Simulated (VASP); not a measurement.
A run of VASP 6.6.1 is set up as follows.

File INCAR:

```
PREC = Accurate ; ENCUT = 600
EDIFF = 1E-6 ; ISMEAR = 0
SIGMA = 0.1 ; LREAL = False
LASPH = True ; NELM = 120
ALGO = Normal ; ISIF = 2
LWAVE = False ; LCHARG = True
GGA = PE ; LELF = True
LVHAR = True ; NBANDS = 30
GGA_COMPAT = False
```

Contents of KPOINTS:

```
Automatic mesh
0
Gamma
  4 4 4
```

POSCAR

```
Si3Os
1.0
    4.7833874363      0.0000000000      0.0000000000
    0.0000000000      4.7833874363      0.0000000000
    0.0000000000      0.0000000000      4.7833874363
Si Os
6 2
Direct
    0.0000000000      0.5000000000      0.2500000000
    0.0000000000      0.5000000000      0.7500000000
    0.2500000000      0.0000000000      0.5000000000
    0.7500000000      0.0000000000      0.5000000000
    0.5000000000      0.7500000000      0.0000000000
    0.5000000000      0.2500000000      0.0000000000
    0.0000000000      0.0000000000      0.0000000000
    0.5000000000      0.5000000000      0.5000000000
```

Potentials or basis: VASP PAW PBE potentials, release 64 (Si, Os).

Run with:

```sh
$ cat potpaw_PBE.64/Si/POTCAR potpaw_PBE.64/Os/POTCAR > POTCAR
$ mpirun -np 1 vasp_std > vasp.out
```

Problem. Estimate the pressure.

Solution. 0.2 GPa.

Problem. Estimate the band gap on the k mesh.

Solution. Zero (bands 20 and 21 overlap by 2.43 eV).

Caveat: spin-orbit coupling is left out, which moves the levels of the heavy elements.

Cost: the PBE single point behind this (8 atoms in its input) took 68 s of wall time on one MPI rank of Intel Xeon 8481C. The host was shared, so the time is rough.
